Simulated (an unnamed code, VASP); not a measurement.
TiO in VASP and in the unnamed code

The input POSCAR:

```
TiO
1.0
    0.0000000000      2.4692916300      2.4692916300
    2.4692916300      0.0000000000      2.4692916300
    2.4692916300      2.4692916300      0.0000000000
Ti O
1 1
Direct
    0.0000000000      0.0000000000      0.0000000000
    0.2500000000      0.2500000000      0.2500000000
```

The input INCAR.step1:

```
PREC = Accurate
ENCUT = 520
EDIFF = 1E-5
ISMEAR = -1
SIGMA = 0.05
LREAL = F
LASPH = T
NELM = 80
ALGO = Normal
ISIF = 2
LWAVE = T
LCHARG = F
NBANDS = 16
GGA = PE
```

The input INCAR.step2:

```
PREC = Accurate
ENCUT = 520
EDIFF = 1E-6
ISMEAR = -1
SIGMA = 0.05
LREAL = F
LASPH = T
NELM = 80
ALGO = Normal
ISIF = 2
LWAVE = F
LCHARG = F
GGA = PE
LHFCALC = T
AEXX = 0.25
HFSCREEN = 0.6
PRECFOCK = Normal
NBANDS = 16
ISTART = 1
```

The input KPOINTS:

```
Automatic mesh
0
Gamma
  5 5 5
```

File input:

```
crystal:
  lattice:
    - [0.0, 2.46929163, 2.46929163]
    - [2.46929163, 0.0, 2.46929163]
    - [2.46929163, 2.46929163, 0.0]
  atoms:
    - { symbol: Ti, position: [0.0, 0.0, 0.0] }
    - { symbol: O, position: [0.25, 0.25, 0.25] }
hamiltonian:
  xc: { exchange: pbe, correlation: pbe, exx: { coeff: 0.25, omega: 0.6 } }
  pseudopotentials: { kind: paw }
kpoints:
  mp_grid: { grid: [5, 5, 5] }
scf:
  occupations: { method: fermi_dirac, width: 0.05 }
output:
  forces: true
  stress: true
  eigenvalues: true
```

Alike in both runs: task single point; functional PBE-based screened hybrid with a share of 0.25 of exact exchange and HFSCREEN = 0.6; k mesh 5 × 5 × 5; occupations fermi-dirac, width 0.05 eV; no spin polarisation.

```csv
,VASP,unnamed code
version,VASP 6.6.1,unnamed code
potentials or method,"VASP PAW PBE potentials, release 64 (Ti_sv, O)",unnamed-code PAW
plane-wave cutoff (eV),520,420
valence electrons in the cell,18,18
```

The unnamed code gave:

```
gap on the k mesh at the Fermi level (eV) : none
pressure (GPa)                            : -25.1
```

Estimate VASP's values.

gap on the k mesh at the Fermi level (eV): none; pressure (GPa): -24.9.

VASP's potentials were made for PBE, not for PBE-based screened hybrid. A gap of «none» marks a metal or a gap that the smearing closes.

The k mesh is coarse, so the values compare programs but aren't converged.

Run times:

- unnamed code: 12 s of wall time on 1 NVIDIA H100 GPU, with 2 threads of an AMD EPYC 7R13 (Zen 3).

Each run was timed once on a shared host, so it is rough. A run may also have computed things that aren't shown. The unnamed code was a development build. These times show the scale of the cost.
